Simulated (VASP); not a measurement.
Sc: single point with PBE

Sc:

```
Sc
1.0
     3.15372    0.00000    0.00000
    -1.57686    2.73120    0.00000
     0.00000    0.00000    5.76104
Sc
2
Direct
  0.00000 0.00000 0.25021
  0.00000 0.00000 0.74979
```

The cell was generated, and may not be a known phase.

| Item | Value |
| --- | --- |
| Program | VASP 6.6.1 |
| Task | single point |
| Functional | PBE |
| Potentials or basis | VASP PAW PBE potentials, release 64 (Sc_sv) |
| Cutoff | 500 eV |
| k mesh | 6 × 6 × 4 |
| Occupations | gaussian, width 0.1 eV |
| Spin | no spin polarisation |
| Dipole correction | no |
| Further INCAR settings | ALGO = Normal; EDIFF = 1e-06; NBANDS = 18 |

| Property | Result |
| --- | --- |
| Pressure | 0.1 GPa |
| Largest force | 0.009 eV/Å |
| Band gap on the k mesh | zero (bands 11 and 12 overlap by 1.44 eV) |

Forces in eV/Å, atoms in the order of the input:
```
Sc   0.000  0.000 -0.009
Sc   0.000  0.000  0.009
```

Levels at points of the mesh, in eV from the Fermi level:
```
           k point  band 8  band 9  band 10  band 11  band 12  band 13  band 14  band 15
(0.00, 0.00, 0.00)  -27.88   -5.05    -1.55    -0.42    -0.31     1.54     1.54     2.05
(0.50, 0.00, 0.00)  -27.91   -1.74    -1.52    -0.06    -0.03     0.11     1.65     2.66
(0.00, 0.00, 0.50)  -27.91   -3.81    -3.81     0.25     0.25     1.78     1.78     1.79
(0.50, 0.00, 0.50)  -28.00   -0.90    -0.90    -0.82    -0.81     1.48     1.48     2.52
```

Run time: 11 s on 1 thread of Intel Xeon 8481C, on a shared host, peak memory 0.16 GiB.

Caveat: the k points lie up to 0.38 Å⁻¹ apart, too coarse for converged energies and pressures of a metal.
